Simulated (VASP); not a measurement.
Here is a VASP 6.6.1 calculation.

INCAR

```
ALGO = Normal
EDIFF = 1E-6
ENCUT = 520
GGA = PE
ISIF = 2
ISMEAR = 0
LASPH = T
LCHARG = F
LREAL = F
LWAVE = F
NBANDS = 49
NELM = 80
PREC = Accurate
SIGMA = 0.02
```

KPOINTS

```
k-points
0
Gamma
  4 4 6
```

The input POSCAR:

```
LiGeBr3
1.0
    7.5565501581      0.0000000000      0.0000000000
    0.0000000000      7.5565501581      0.0000000000
    0.0000000000      0.0000000000      5.3709689499
Li Ge Br
2 2 6
Direct
    0.0000000000      0.5000000000      0.5000000000
    0.5000000000      0.0000000000      0.5000000000
    0.5000000000      0.5000000000      0.0000000000
    0.0000000000      0.0000000000      0.0000000000
    0.8356236285      0.3356236285      0.0000000000
    0.6643763715      0.8356236285      0.0000000000
    0.5000000000      0.5000000000      0.5000000000
    0.1643763715      0.6643763715      0.0000000000
    0.3356236285      0.1643763715      0.0000000000
    0.0000000000      0.0000000000      0.5000000000
```

Potentials or basis: VASP PAW PBE potentials, release 64 (Li_sv, Ge_d, Br).

Command:

```sh
$ cat potpaw_PBE.64/Li_sv/POTCAR potpaw_PBE.64/Ge_d/POTCAR potpaw_PBE.64/Br/POTCAR > POTCAR
$ mpirun -np 1 vasp_std > vasp.out
```

Problem. Estimate the band gap on the k mesh.

Solution. 0.99 eV.

Forces on the atoms (eV/Å):
```
Li   0.000  0.000  0.000
Li   0.000  0.000  0.000
Ge   0.000  0.000  0.000
Ge   0.000  0.000  0.000
Br  -0.002 -0.002  0.000
Br   0.002 -0.002  0.000
Br   0.000  0.000  0.000
Br   0.002  0.002  0.000
Br  -0.002  0.002  0.000
Br   0.000  0.000  0.000
```

 A k mesh can miss the band edges.

Timing: the PBE single point behind this (10 atoms in its input) took 6.2 min of wall time on one MPI rank of Intel Xeon Platinum 8488C (Sapphire Rapids). The host was shared, so the time is rough.
